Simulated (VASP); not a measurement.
# SbMo in VASP: a series of runs

The runs below take SbMo through single point, with PBE.

Program: VASP 6.6.1. These are calculated values, not measurements. Logs are shortened: lines on timing, memory, paths and dates and some standing lists are left out, and cuts for length are marked.

### 1 The cell of the first run

It takes space group Imm2 (No. 44, orthorhombic). Conventional cell: a = 4.288 Å, b = 4.375 Å, c = 6.125 Å, α = 90.00°, β = 90.00°, γ = 90.00°. Within 3.5 Å of Mo (site symmetry mm2) lie 4 Sb at 2.63 to 2.67 Å. Within 3.5 Å of Sb (site symmetry mm2) lie 4 Mo at 2.63 to 2.67 Å.

### 2 Single point, PBE

Input file INCAR:

```
PREC     = Accurate       # precision mode
ENCUT    = 520            # plane-wave cutoff, eV
EDIFF    = 1E-7           # SCF threshold, eV
ISMEAR   = 0              # smearing method
SIGMA    = 0.05           # smearing width, eV
LREAL    = False          # projectors in reciprocal space
LASPH    = True           # aspherical terms in the spheres
NELM     = 60             # most SCF steps
ALGO     = Normal         # electronic algorithm
ISIF     = 2              # what is computed and relaxed
LWAVE    = False          # write WAVECAR
LCHARG   = False          # write CHGCAR
GGA      = PE             # functional
NBANDS   = 16             # bands
```

Input file KPOINTS:

```
Automatic mesh
0
Gamma
  10 10 10
```

Input file POSCAR:

```
SbMo
1.0
    0.0000000000      3.0319998638      3.0319998638
    3.0626261251     -0.0306262613      3.0626261251
    3.0626261251      3.0626261251     -0.0306262613
Mo Sb
1 1
Direct
    0.0000000000      0.0000000000      0.0000000000
    0.2500000000      0.2500000000      0.2500000000
```

Potentials or basis: VASP PAW PBE potentials, release 64 (Mo_sv, Sb).

Started as:

```
cat potpaw_PBE.64/Mo_sv/POTCAR potpaw_PBE.64/Sb/POTCAR > POTCAR
mpirun -np 1 vasp_std > vasp.out
```

OUTCAR:

```text
PREC = Accurate
   ENCUT = 520
   EDIFF = 1E-7
   ISMEAR = 0
   LREAL = False
   LASPH = True
   NELM = 60
   ISIF = 2
   GGA = PE

 ion  position               nearest neighbor table
   1  0.000  0.000  0.000-   2 2.63   2 2.63   2 2.67   2 2.67
   2  0.250  0.250  0.250-   1 2.63   1 2.63   1 2.67   1 2.67

  LATTYP: Found a body centered orthorhombic cell.
 ALAT       =     4.2878953285
 B/A-ratio  =     1.0202020202
 C/A-ratio  =     1.4284985479

  Lattice vectors:

 A1 = (  -3.0626261251,   0.0306262613,  -3.0626261251)
 A2 = (  -3.0626261251,  -0.0306262613,   3.0626261251)
 A3 = (   3.0626261251,   3.0626261251,  -0.0306262613)

Analysis of symmetry for initial positions (statically):
=====================================================================
 Subroutine PRICEL returns:
 Original cell was already a primitive cell.

 Routine SETGRP: Setting up the symmetry group for a
 body centered orthorhombic supercell.

 Subroutine GETGRP returns: Found  4 space group operations
 (whereof  4 operations were pure point group operations)
 out of a pool of  8 trial point group operations.

The static configuration has the point symmetry C_2v.

Analysis of symmetry for dynamics (positions and initial velocities):
=====================================================================
 Subroutine PRICEL returns:
 Original cell was already a primitive cell.

 Routine SETGRP: Setting up the symmetry group for a
 body centered orthorhombic supercell.

 Subroutine GETGRP returns: Found  4 space group operations
 (whereof  4 operations were pure point group operations)
 out of a pool of  8 trial point group operations.

The dynamic configuration has the point symmetry C_2v.

 Subroutine INISYM returns: Found  4 space group operations
 (whereof  4 operations are pure point group operations),
 and found     1 'primitive' translations

----------------------------------------------------------------------------------------

                                     Primitive cell

  volume of cell :      57.4472

  direct lattice vectors                    reciprocal lattice vectors
     0.000000000  3.031999864  3.031999864    -0.163258583  0.164907659  0.164907659
     3.062626125 -0.030626261  3.062626125     0.163258583 -0.161642161  0.161642161
     3.062626125  3.062626125 -0.030626261     0.163258583  0.161642161 -0.161642161

  length of vectors
     4.287895328  4.331315681  4.331315681     0.284679534  0.280908777  0.280908777

  position of ions in fractional coordinates (direct lattice)
     0.000000000  0.000000000  0.000000000
     0.250000000  0.250000000  0.250000000

  ion indices of the primitive-cell ions
   primitive index   ion index
                 1           1
                 2           2

----------------------------------------------------------------------------------------

 KPOINTS: Automatic mesh

Automatic generation of k-mesh.
 Grid dimensions read from file:
 generate k-points for:   10   10   10

 Generating k-lattice:

  Cartesian coordinates                     Fractional coordinates (reciprocal lattice)
    -0.016325858  0.016490766  0.016490766     0.100000000 -0.000000000 -0.000000000
     0.016325858 -0.016164216  0.016164216     0.000000000  0.100000000 -0.000000000
     0.016325858  0.016164216 -0.016164216     0.000000000 -0.000000000  0.100000000

  Length of vectors
     0.028467953  0.028090878  0.028090878

  Shift w.r.t. Gamma in fractional coordinates (k-lattice)
     0.000000000  0.000000000  0.000000000

 Subroutine IBZKPT returns following result:
 ===========================================

 Found    171 irreducible k-points:

 Following reciprocal coordinates:
            Coordinates               Weight
  0.000000  0.000000  0.000000      1.000000
  0.100000 -0.000000 -0.000000      4.000000
  0.200000 -0.000000 -0.000000      4.000000
  0.300000 -0.000000 -0.000000      4.000000
  0.400000 -0.000000 -0.000000      4.000000
  0.500000 -0.000000 -0.000000      2.000000
[... 16 lines left out ...]
 -0.400000  0.200000  0.000000      8.000000
 -0.300000  0.200000  0.000000      8.000000
 [... further k-points ...]
   k-points           NKPTS =    171   k-points in BZ     NKDIM =    171   number of bands    NBANDS=     16
   number of dos      NEDOS =    301   number of ions     NIONS =      2
   total plane-waves  NPLWV =  32768
   dimension x,y,z NGX =    32 NGY =   32 NGZ =   32
   dimension x,y,z NGXF=    64 NGYF=   64 NGZF=   64
   ions per type =               1   1
   NGX,Y,Z   is equivalent  to a cutoff of  12.41, 12.28, 12.28 a.u.
   NGXF,Y,Z  is equivalent  to a cutoff of  24.81, 24.56, 24.56 a.u.
 SYSTEM =  unknown system
   PREC   = accura    normal or accurate (medium, high low for compatibility)
   ISTART =      0    job   : 0-new  1-cont  2-samecut
   ICHARG =      2    charge: 1-file 2-atom 10-const
   ISPIN  =      1    spin polarized calculation?
   LNONCOLLINEAR =      F non collinear calculations
   LSORBIT =      F    spin-orbit coupling
   LASPH  =      T    aspherical Exc in radial PAW
   ENCUT  =  520.0 eV  38.22 Ry    6.18 a.u.   7.97  8.05  8.05*2*pi/ulx,y,z
   NELM   =     60;   NELMIN=  2; NELMDL= -5     # of ELM steps
   EDIFF  = 0.1E-06   stopping-criterion for ELM
   LREAL  =      F    real-space projection
   EDIFFG = 0.1E-05   stopping-criterion for IOM
   NSW    =      0    number of steps for IOM
   IBRION =     -1    ionic relax: 0-MD 1-quasi-New 2-CG
   NFREE  =      0    steps in history (QN), initial steepest desc. (CG)
   ISIF   =      2    stress and relaxation
   ISYM   =      2    0-nonsym 1-usesym 2-fastsym
   POTIM  = 0.5000    time-step for ionic-motion
   TEBEG  =    0.0;   TEEND  =   0.0 temperature during run
   PSTRESS=    0.0 pullay stress
   NELECT =      19.0000    total number of electrons
   NUPDOWN=      -1.0000    fix difference up-down
   EMIN   =  10.00;   EMAX   =-10.00  energy-range for DOS
   EFERMI =   0.00;   METHOD = LEGACY
   ISMEAR =     0;   SIGMA  =   0.05  broadening in eV -4-tet -1-fermi 0-gaus
   EFERMI_NEDOS =   21; number of points for ismear=-14 and -15
   IALGO  =     38    algorithm
   IMIX   =      4    mixing-type and parameters
     AMIX     =   0.40;   BMIX     =  1.00
     AMIX_MAG =   1.60;   BMIX_MAG =  1.00
  volume/ion in A,a.u.               =      28.72       193.84
  Fermi-wavevector in a.u.,A,eV,Ry     =   1.132148  2.139449 17.439390  1.281759
  Thomas-Fermi vector in A             =   2.268848
   LORBIT       =      0    0 simple, 1 ext, 2 COOP (PROOUT), +10 PAW based schemes
   GGA     = PE    functional components
   LHFCALC =     F    Hartree Fock is set to
   AEXX    =    0.0000 exact exchange contribution
   IVDW    =     0    specifies the selected vdW correction
   LEPSILON=     F    determine dielectric tensor
   LRPA    =     F    only Hartree local field effects (RPA)
 non-spin polarized calculation
 Gauss-broadening in eV      SIGMA  =   0.05
  energy-cutoff  :      520.00
  volume of cell :       57.45
 maximum number of plane-waves:      1565
   NGX = 15   NGY = 17   NGZ = 17

 number of electron      18.9999998 magnetization

 Free energy of the ion-electron system (eV)
  ---------------------------------------------------
  ext. energy  EPLUGINS =         0.00000000
  ---------------------------------------------------
  free energy    TOTEN  =       -12.52911465 eV

  energy without entropy =      -12.51738669  energy(sigma->0) =      -12.52325067

 E-fermi :   5.8327     XC(G=0):  -9.6631

 val. band max:        5.8320095562   @ k =  -0.1000   0.3000   0.0000
 cond. band min:       5.8350429713   @ k =   0.5000  -0.2000   0.1000
 fundamental gap:      0.0030334151
 Fermi energy:         5.8327332849

 k-point     1 :       0.0000    0.0000    0.0000
  band No.  band energies     occupation
      1     -54.7439      2.00000
      2     -28.8813      2.00000
      3     -28.8701      2.00000
      4     -28.8601      2.00000
      5      -4.1761      2.00000
      6       3.1962      2.00000
[... 8 lines left out ...]
     15      12.6622      0.00000
     16      12.8284      0.00000

 k-point     2 :       0.1000   -0.0000   -0.0000
  band No.  band energies     occupation
      1     -54.7438      2.00000
      2     -28.8832      2.00000
      3     -28.8711      2.00000
      4     -28.8605      2.00000
      5      -4.0930      2.00000
      6       3.1052      2.00000
[... 8 lines left out ...]
     15      12.8979      0.00000
     16      12.9529      0.00000

 k-point     3 :       0.2000   -0.0000   -0.0000
  band No.  band energies     occupation
      1     -54.7434      2.00000
      2     -28.8885      2.00000
      3     -28.8730      2.00000
      4     -28.8615      2.00000
      5      -3.8643      2.00000
      6       2.8176      2.00000
[... 8 lines left out ...]
     15      13.0090      0.00000
     16      13.3755      0.00000

 k-point     4 :       0.3000   -0.0000   -0.0000
  band No.  band energies     occupation
      1     -54.7430      2.00000
      2     -28.8956      2.00000
      3     -28.8748      2.00000
      4     -28.8626      2.00000
      5      -3.5550      2.00000
      6       2.5278      2.00000
[... 8 lines left out ...]
     15      13.5519      0.00000
     16      13.7876      0.00000
[... 324 lines left out ...]
 k-point    22 :       0.5000    0.2000   -0.0000
  band No.  band energies     occupation
      1     -54.7424      2.00000
      2     -28.9022      2.00000
      3     -28.8781      2.00000
      4     -28.8674      2.00000
      5      -3.0613      2.00000
      6       2.4078      2.00000
[... 8 lines left out ...]
     15      13.6820      0.00000
     16      14.7936      0.00000

 k-point    23 :      -0.4000    0.2000    0.0000
  band No.  band energies     occupation
      1     -54.7424      2.00000
      2     -28.9017      2.00000
      3     -28.8788      2.00000
      4     -28.8676      2.00000
      5      -3.0394      2.00000
      6       2.5484      2.00000
[... 8 lines left out ...]
     15      13.6697      0.00000
     16      14.5901      0.00000

 k-point    24 :      -0.3000    0.2000    0.0000
  band No.  band energies     occupation
      1     -54.7426      2.00000
      2     -28.8977      2.00000
      3     -28.8788      2.00000
      4     -28.8670      2.00000
      5      -3.2003      2.00000
      6       2.5779      2.00000
[... 8 lines left out ...]
     15      13.2247      0.00000
     16      14.3514      0.00000

 [... further k-points ...]
[... 5 lines left out ...]
  --------------------------------------------------------------------------------------
  -------------------------------------------------------------------------------------
  Total        0.0100659     -0.0013363     -0.0013363     -0.0000000      0.3415189     -0.0000000
  in kB        0.2807327     -0.0372696     -0.0372696     -0.0000000      9.5248213     -0.0000000
  external PRESSURE =       0.0687311 kB  Pullay stress =       0.0000000 kB

 VOLUME and BASIS-vectors are now :
 -----------------------------------------------------------------------------
  energy-cutoff  :      520.00
  volume of cell :       57.45
      direct lattice vectors                 reciprocal lattice vectors
     0.000000000  3.031999864  3.031999864    -0.163258583  0.164907659  0.164907659
     3.062626125 -0.030626261  3.062626125     0.163258583 -0.161642161  0.161642161
     3.062626125  3.062626125 -0.030626261     0.163258583  0.161642161 -0.161642161

 POSITION                                       TOTAL-FORCE (eV/Angst)
 -----------------------------------------------------------------------------------
      0.00000      0.00000      0.00000        -0.344346     -0.000000     -0.000000
      1.53131      1.51600      1.51600         0.344346      0.000000      0.000000
 -----------------------------------------------------------------------------------
    total drift:                               -0.000670     -0.000000     -0.000000

  FREE ENERGIE OF THE ION-ELECTRON SYSTEM (eV)
  ---------------------------------------------------
  free  energy   TOTEN  =       -12.5291146519 eV

  energy  without entropy=      -12.5173866868  energy(sigma->0) =      -12.52325067
```

Run time: 45 s. Hardware: 1 thread of Intel Xeon 6975P-C (Granite Rapids), shared host; peak memory 0.3 GiB.

Results:

* Free energy: -12.5291 eV
* Pressure: 0.0 GPa
* Largest force: 0.344 eV/Å
* Band gap on the k mesh: zero (an odd number of electrons rules out a gap without spin polarisation)

Forces on the atoms (eV/Å):
```
Mo  -0.344  0.000  0.000
Sb   0.344  0.000  0.000
```

Levels at points of the mesh, in eV from the Fermi level:
```csv
k point,band 7,band 8,band 9,band 10,band 11,band 12
"(0.00, 0.00, 0.00)",-2.62,-2.59,-0.15,-0.15,3.66,5.38
"(0.50, 0.00, 0.00)",-2.32,-2.29,0.03,0.05,0.27,3.06
"(0.00, 0.50, 0.00)",-2.32,-2.29,0.03,0.04,0.28,3.16
"(0.50, 0.50, 0.00)",-1.51,-1.51,-0.71,0.21,0.44,1.01
"(0.00, 0.50, 0.50)",-1.51,-1.50,-0.71,0.21,0.44,0.92
```

Caveat: spin-orbit coupling is left out, which moves the levels of the heavy elements.

### 3 Single point, PBE, non-collinear spin, zero start, spin-orbit coupling

Input file INCAR:

```
SYSTEM = SbMo
  ALGO = Normal
  EDIFF = 1E-6
  ENCUT = 520
  GGA = PE
  GGA_COMPAT = .FALSE.
  ISIF = 2
  ISMEAR = 0
  LASPH = .TRUE.
  LCHARG = .FALSE.
  LMAXMIX = 4
  LORBIT = 11
  LORBMOM = .TRUE.
  LREAL = .FALSE.
  LSORBIT = .TRUE.
  LWAVE = .FALSE.
  MAGMOM = 0 0 0 0 0 0
  NBANDS = 31
  NELM = 150
  PREC = Accurate
  SIGMA = 0.05
```

Input file KPOINTS:

```
k-points
0
G
  10 10 10
  0 0 0
```

Input file POSCAR:

```
SbMo
1.0
    0.0000000000      3.0626261251      3.0626261251
    3.0626261251      0.0000000000      3.0626261251
    3.0626261251      3.0626261251      0.0000000000
Mo Sb
1 1
Direct
    0.0000000000      0.0000000000      0.0000000000
    0.2500000000      0.2500000000      0.2500000000
```

Potentials or basis: VASP PAW PBE potentials, release 64 (Mo_sv, Sb).

Started as:

```
cat potpaw_PBE.64/Mo_sv/POTCAR potpaw_PBE.64/Sb/POTCAR > POTCAR
mpirun -np 1 vasp_ncl > vasp.out
```

Wall time 78 s (1 thread of Intel Xeon 6975P-C (Granite Rapids), shared host); peak memory 0.42 GiB.

It converged, with:

```yaml
Free_energy: -12.7143 eV
Pressure: 0.1 GPa
Net_moment: 0.00 μB per cell
Valence_electrons_inside_the_program's_atomic_spheres: Mo 12.37; Sb 2.57
```

Moments on the atoms (μB; x, y, z):
```
Mo  0.00 0.00 0.00
Sb  0.00 0.00 0.00
```
